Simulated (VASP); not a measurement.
# Hf7SiO15 (a cell with a defect) in VASP: notebook

Hf7SiO15 (a cell with a defect) is run at these levels: PBE, r2SCAN; tasks: single point.

Program: VASP 6.6.1. These are calculated values, not measurements. Logs are shortened: lines on timing, memory, paths and dates and some standing lists are left out, and cuts for length are marked.

## 1. The cell of the first run

The cell holds a defect, 23 atoms: a = 7.328 Å, b = 7.328 Å, c = 7.328 Å, α = 121.07°, β = 121.07°, γ = 88.16°.

## 2. Single point, PBE

Input file INCAR:

```
SYSTEM = Hf7SiO15
  PREC = Accurate
  ENCUT = 520
  EDIFF = 1E-6
  ISMEAR = -1
  SIGMA = 0.01
  LREAL = .False.
  LASPH = .True.
  NELM = 120
  ALGO = Normal
  ISIF = 2
  LWAVE = .False.
  LCHARG = .False.
  GGA = PE
  NBANDS = 99
  GGA_COMPAT = .False.
```

Input file KPOINTS:

```
Automatic mesh
0
Gamma
  1 1 1
  0.25 0.25 0.25
```

Input file POSCAR:

```
Hf7SiO15
1.0
   -3.6047748000      3.6047748000      5.2647067900
    3.6047748000     -3.6047748000      5.2647067900
    3.6047748000      3.6047748000     -5.2647067900
Hf Si O
7 1 15
Direct
   -0.0044450084      0.0441556698      0.5058583687
   -0.0534740777      0.4962479188     -0.0384958861
    0.4555305261     -0.0380466316     -0.0332773909
    0.0278084668      0.0382756949      0.0097803613
   -0.0535251429      0.5043527029      0.4940569380
    0.4729653348     -0.0173066234      0.5077096633
    0.4883249339      0.5111823951     -0.0223545171
    0.4994607784      0.5248256084      0.4940160201
    0.1479354796      0.3795005694      0.8271279526
    0.1346236942      0.8196878485      0.3068471850
    0.5478096708      0.8060889120      0.6982162936
    0.4254140882      0.1620532536      0.7897485025
    0.5833326000      0.5653608809      0.3347512860
    0.9690062507      0.1701800661      0.2882186982
    0.9260920538      0.6905436361      0.8164141072
    0.2285301637      0.3894352221      0.2492722985
    0.1091285159      0.9119839397      0.7241481493
    0.5867450929      0.4340899256      0.6946046949
    0.6725008209      0.8513420900      0.2031767699
    0.3480769994      0.0204342019      0.2095169718
    0.2939262422      0.6233752552      0.7522271572
    0.8212834440      0.1234541372      0.7430984316
    0.8283904059      0.4924567991      0.1642496502
```

Potentials or basis: VASP PAW PBE potentials, release 64 (Hf_pv, Si, O).

Run with:

```console
cat potpaw_PBE.64/Hf_pv/POTCAR potpaw_PBE.64/Si/POTCAR potpaw_PBE.64/O/POTCAR > POTCAR
mpirun -np 1 vasp_std > vasp.out
```

OUTCAR:

```text
SYSTEM = Hf7SiO15
   PREC = Accurate
   ENCUT = 520
   EDIFF = 1E-6
   ISMEAR = -1
   LREAL = .False.
   LASPH = .True.
   NELM = 120
   ISIF = 2
   GGA = PE

 ion  position               nearest neighbor table
   1  0.996  0.044  0.506-  19 2.02   9 2.08  17 2.09  14 2.15  10 2.20  22 2.49  12 2.56   5 3.42
                             2 3.46   6 3.51   7 3.52   4 3.60   3 3.63   3 3.65   4 3.74   2 3.77
   2  0.947  0.496  0.962-  23 2.08  10 2.08   9 2.10  15 2.14  18 2.20  22 2.24  16 2.54   8 3.41
                             7 3.42   5 3.46   1 3.46   4 3.55   6 3.64   6 3.72   1 3.77   4 3.84
   3  0.456  0.962  0.967-  21 2.07  17 2.11  20 2.15  11 2.15  19 2.17  12 2.35   4 3.31   7 3.34
                             8 3.46   6 3.51   5 3.56   1 3.63   1 3.65   5 3.79   6 3.82
   4  0.028  0.038  0.010-  14 2.03  20 2.07  15 2.09  22 2.16  16 2.19  17 2.20   3 3.31   8 3.51
                             5 3.54   2 3.55   1 3.60   6 3.64   6 3.65   1 3.74   5 3.76   2 3.84
   5  0.946  0.504  0.494-  23 2.06  21 2.07  15 2.12  14 2.17  13 2.43  17 2.48   9 2.73   8 3.27
                             1 3.42   2 3.46   4 3.54   3 3.56   7 3.56   7 3.69   4 3.76   3 3.79
   6  0.473  0.983  0.508-  12 2.01  20 2.06  22 2.08  10 2.09  11 2.23  18 2.80  13 2.92   8 3.31
                             1 3.51   3 3.51   7 3.57   2 3.64   4 3.64   4 3.65   7 3.69   2 3.72
   7  0.488  0.511  0.978-  21 2.08  19 2.10  12 2.11  13 2.13   9 2.14  23 2.18  18 2.33   3 3.34
                             2 3.42   1 3.52   5 3.56   6 3.57   6 3.69   5 3.69   1 3.81
   8  0.499  0.525  0.494-  16 1.66  11 1.71  13 1.71  18 1.74  15 2.55   5 3.27   6 3.31   2 3.41
                             3 3.46   4 3.51
   9  0.148  0.380  0.827-   1 2.08   2 2.10   7 2.14   5 2.73
  10  0.135  0.820  0.307-   2 2.08   6 2.09   1 2.20
  11  0.548  0.806  0.698-   8 1.71   3 2.15   6 2.23
  12  0.425  0.162  0.790-   6 2.01   7 2.11   3 2.35   1 2.56
  13  0.583  0.565  0.335-   8 1.71   7 2.13   5 2.43   6 2.92
  14  0.969  0.170  0.288-   4 2.03   1 2.15   5 2.17
  15  0.926  0.691  0.816-   4 2.09   5 2.12   2 2.14   8 2.55
  16  0.229  0.389  0.249-   8 1.66   4 2.19   2 2.54
  17  0.109  0.912  0.724-   1 2.09   3 2.11   4 2.20   5 2.48
  18  0.587  0.434  0.695-   8 1.74   2 2.20   7 2.33   6 2.80
  19  0.673  0.851  0.203-   1 2.02   7 2.10   3 2.17
  20  0.348  0.020  0.210-   6 2.06   4 2.07   3 2.15
  21  0.294  0.623  0.752-   3 2.07   5 2.07   7 2.08
  22  0.821  0.123  0.743-   6 2.08   4 2.16   2 2.24   1 2.49
  23  0.828  0.492  0.164-   5 2.06   2 2.08   7 2.18

  LATTYP: Found a body centered tetragonal cell.
 ALAT       =     7.2095496000
 C/A-ratio  =     1.4604814675

  Lattice vectors:

 A1 = (  -3.6047748000,   3.6047748000,   5.2647067900)
 A2 = (   3.6047748000,  -3.6047748000,   5.2647067900)
 A3 = (   3.6047748000,   3.6047748000,  -5.2647067900)

Analysis of symmetry for initial positions (statically):
=====================================================================
 Subroutine PRICEL returns:
 Original cell was already a primitive cell.

 Routine SETGRP: Setting up the symmetry group for a
[... 154 lines left out ...]
   EFERMI_NEDOS =   21; number of points for ismear=-14 and -15
   IALGO  =     38    algorithm
   IMIX   =      4    mixing-type and parameters
     AMIX     =   0.40;   BMIX     =  1.00
     AMIX_MAG =   1.60;   BMIX_MAG =  1.00
  volume/ion in A,a.u.               =      11.90        80.29
  Fermi-wavevector in a.u.,A,eV,Ry     =   1.380255  2.608304 25.920508  1.905104
  Thomas-Fermi vector in A             =   2.505149
   LORBIT       =      0    0 simple, 1 ext, 2 COOP (PROOUT), +10 PAW based schemes
   GGA     = PE    functional components
   LHFCALC =     F    Hartree Fock is set to
   AEXX    =    0.0000 exact exchange contribution
   IVDW    =     0    specifies the selected vdW correction
   LEPSILON=     F    determine dielectric tensor
   LRPA    =     F    only Hartree local field effects (RPA)
 non-spin polarized calculation
  energy-cutoff  :      520.00
  volume of cell :      273.65
 maximum number of plane-waves:      7352
 NGX is ok and might be reduce to    54
   NGX = 27   NGY = 27   NGZ = 27

 number of electron     164.0000000 magnetization

 Free energy of the ion-electron system (eV)
  ---------------------------------------------------
  ext. energy  EPLUGINS =         0.00000000
  ---------------------------------------------------
  free energy    TOTEN  =      -223.11675734 eV

  energy without entropy =     -223.11675734  energy(sigma->0) =     -223.11675734

 E-fermi :   6.5046     XC(G=0): -11.2715

 val. band max:        6.1878090237   @ k =   0.2500   0.2500   0.2500
 cond. band min:       7.2182715526   @ k =   0.2500   0.2500   0.2500
 fundamental gap:      1.0304625289
 Fermi energy:         6.5045591106

 k-point     1 :       0.2500    0.2500    0.2500
  band No.  band energies     occupation
      1     -26.7709      2.00000
      2     -26.6666      2.00000
      3     -26.6236      2.00000
      4     -26.5948      2.00000
      5     -26.5260      2.00000
      6     -26.4009      2.00000
[... 86 lines left out ...]
     93       8.6996      0.00000
     94       8.8881      0.00000
 [bands above 94 left out]

------------------------ aborting loop because EDIFF is reached ----------------------------------------

  FORCE on cell =-STRESS in cart. coord.  units (eV):
  Direction    XX          YY          ZZ          XY          YZ          ZX
  --------------------------------------------------------------------------------------
  -------------------------------------------------------------------------------------
  Total       -5.5313238    -19.8841526     -2.0148908     -4.6824592      6.9083067     -1.0564456
  in kB      -32.3853955   -116.4198978    -11.7970015    -27.4153711     40.4475051     -6.1853927
  external PRESSURE =     -53.5340982 kB  Pullay stress =       0.0000000 kB

 VOLUME and BASIS-vectors are now :
 -----------------------------------------------------------------------------
  energy-cutoff  :      520.00
  volume of cell :      273.65
      direct lattice vectors                 reciprocal lattice vectors
    -3.604774800  3.604774800  5.264706790     0.000000000  0.138704920  0.094972051
     3.604774800 -3.604774800  5.264706790     0.138704920  0.000000000  0.094972051
     3.604774800  3.604774800 -5.264706790     0.138704920  0.138704920  0.000000000

 POSITION                                       TOTAL-FORCE (eV/Angst)
 -----------------------------------------------------------------------------------
     -1.60607      5.25309      2.81058        -0.020530      0.039275      0.009739
      1.84285      5.08916      2.53374         0.031113     -0.008966     -0.027138
      5.31036      1.65928      2.37313        -0.136680     -0.052144     -0.176755
      0.07299     -0.00248      0.29642        -0.026272      0.061548      0.085199
      0.18721      3.37471      5.03712         0.043515      0.047692      0.096850
      3.66763     -0.00728      4.99067         0.093828     -0.021186     -0.068297
[... 15 lines left out ...]
      0.16319      5.19422      1.06157         0.028996     -0.015249     -0.024452
     -0.61888      1.80305      6.08915        -0.001257     -0.018253      0.017506
 -----------------------------------------------------------------------------------
    total drift:                               -0.000113      0.000757     -0.000166

  FREE ENERGIE OF THE ION-ELECTRON SYSTEM (eV)
  ---------------------------------------------------
  free  energy   TOTEN  =      -223.1167573377 eV

  energy  without entropy=     -223.1167573377  energy(sigma->0) =     -223.11675734
```

Wall time 77 s (1 thread of Intel Xeon (Emerald Rapids), shared host); peak memory 0.43 GiB.

Results:

```yaml
Free_energy: -223.1168 eV
Pressure: -5.4 GPa
Largest_force: 0.229 eV/Å
```

Forces in eV/Å, atoms in the order of the input:
```
Hf  -0.021  0.039  0.010
Hf   0.031 -0.009 -0.027
Hf  -0.137 -0.052 -0.177
Hf  -0.026  0.062  0.085
Hf   0.044  0.048  0.097
Hf   0.094 -0.021 -0.068
Hf  -0.001  0.018  0.018
Si   0.014  0.043  0.033
O   -0.022 -0.027 -0.022
O   -0.014  0.011  0.041
O    0.164 -0.070  0.031
O   -0.015 -0.035  0.051
O   -0.123 -0.056  0.103
O   -0.004  0.008 -0.010
O   -0.031  0.030  0.022
O   -0.093 -0.109 -0.136
O    0.061  0.017  0.018
O    0.030  0.142 -0.052
O   -0.022 -0.009  0.008
O   -0.021 -0.022 -0.003
O    0.064  0.025 -0.015
O    0.029 -0.015 -0.024
O   -0.001 -0.018  0.018
```

Stress tensor (GPa, compression positive):
```
 -3.24  -2.74  -0.62
 -2.74 -11.64   4.04
 -0.62   4.04  -1.18
```

Caveat: the k points lie up to 1.06 Å⁻¹ apart, too coarse for converged energies, forces and pressures; spin-orbit coupling is left out, which moves the levels of the heavy elements.

(Part 1 of 2 ends here.)
